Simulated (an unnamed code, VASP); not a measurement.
Two plane-wave programs on P

Contents of INCAR:

```
PREC     = Accurate       # precision mode
ENCUT    = 520            # plane-wave cutoff, eV
EDIFF    = 1E-6           # SCF threshold, eV
ISMEAR   = 0              # smearing method
SIGMA    = 0.02           # smearing width, eV
LREAL    = False          # projectors in reciprocal space
LASPH    = True           # aspherical terms in the spheres
NELM     = 80             # most SCF steps
ALGO     = Normal         # electronic algorithm
ISIF     = 2              # what is computed and relaxed
LWAVE    = False          # write WAVECAR
LCHARG   = False          # write CHGCAR
LDIPOL   = True         
IDIPOL   = 3            
DIPOL    = 0.5 0.5 0.500
GGA      = PE             # functional
IVDW     = 12             # dispersion correction
NBANDS   = 12             # bands
```

The input KPOINTS:

```
Automatic mesh
0
Gamma
  9 9 1
```

POSCAR

```
P
1.0
    3.4490000000      0.0000000000      0.0000000000
   -1.7245000000      2.9869216177      0.0000000000
    0.0000000000      0.0000000000     28.0000000000
P
2
Direct
    0.3333333333      0.6666666667      0.5047678571
    0.6666666667      0.3333333333      0.4952321429
```

Input for the unnamed code:

```yaml
crystal:
  lattice:
    - [3.449, 0.0, 0.0]
    - [-1.7245, 2.9869216177, 0.0]
    - [0.0, 0.0, 28.0]
  atoms:
    - { symbol: P, position: [0.3333333333, 0.6666666667, 0.5047678571] }
    - { symbol: P, position: [0.6666666667, 0.3333333333, 0.4952321429] }
  periodic: [true, true, false]
basis:
  ecutwfc: 420
kpoints:
  mp_grid: { grid: [9, 9, 1] }
hamiltonian:
  xc: pbe
  dispersion: d3bj
scf:
  occupations: { method: gaussian, width: 0.02 }
output:
  forces: true
  stress: true
  eigenvalues: true
```

Alike in both runs: task single point; functional PBE; dispersion D3(BJ); k mesh 9 × 9 × 1; occupations gaussian, width 0.02 eV; no spin polarisation.

```csv
,VASP,unnamed code
version,VASP 6.6.1,unnamed code
potentials or method,"VASP PAW PBE potentials, release 64 (P), cutoff 520 eV","scalar-relativistic, plane waves, PAW"
valence electrons in the cell,10,10
```

VASP gave:

```
rms of the force components (eV/Å) : 0.891
```

What did the unnamed code give for the same quantities?

rms of the force components (eV/Å): 0.898.

Atom by atom the forces differ by 0.008 eV/Å (rms over components).

Run times:

|  | unnamed code | VASP |
| --- | --- | --- |
| wall time | 2.7 s | not given |
| run on | 1 thread | 1 core |
| processor | Arm Neoverse V1 | AMD EPYC 7R13 |
| launch command | `dft run input.yaml --threads 1 --pin off --max-ram 3072MiB --backend cpu --events-out ev --progress --plain --runs-dir out` | `mpirun -np 1 vasp_std > vasp.out` |

Each run was timed once on a shared host, so it is rough. A run may also have computed things that aren't shown. The unnamed code was a development build.
